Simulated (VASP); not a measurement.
Crystal: CoSi2.

```
CELL_PARAMETERS angstrom
0.00000 2.65642 2.65642
2.65642 0.00000 2.65642
2.65642 2.65642 0.00000
ATOMIC_POSITIONS crystal
Co 0.00000 0.00000 0.00000
Si 0.75000 0.75000 0.75000
Si 0.25000 0.25000 0.25000
```

Base run:

- Program: VASP 6.6.1
- Functional: PBE
- Potentials or basis: VASP PAW PBE potentials, release 64 (Co, Si)
- Cutoff: 600 eV
- k mesh: 7 × 7 × 7
- Occupations: fermi-dirac, width 0.1 eV
- Spin: no spin polarisation

Its results: band gap on the k mesh zero (an odd number of electrons rules out a gap without spin polarisation); pressure 4.9 GPa.

Task: The run is repeated on the same cell with these changes: functional from PBE to LDA; potentials or basis from VASP PAW PBE potentials, release 64 (Co, Si) to VASP PAW LDA potentials, release 64 (Co, Si). What comes out?

Result: Band gap on the k mesh zero (an odd number of electrons rules out a gap without spin polarisation); pressure -4.1 GPa.

Caveats: an odd number of electrons without spin polarisation forces a metal; a magnetic or distorted state may lie lower; the cell stands under pressure (at least some runs); the cell stands under tension (at least some runs).

Wall-clock times with 3 atoms in the input: LDA single point, 6.8 s; PBE single point, 31 s. They ran on one MPI rank of Intel Xeon 8481C. Launch command: `mpirun -np 1 vasp_std > vasp.out`. Each time covers all that its run computed. The hosts were shared with other jobs, which can slow a run.
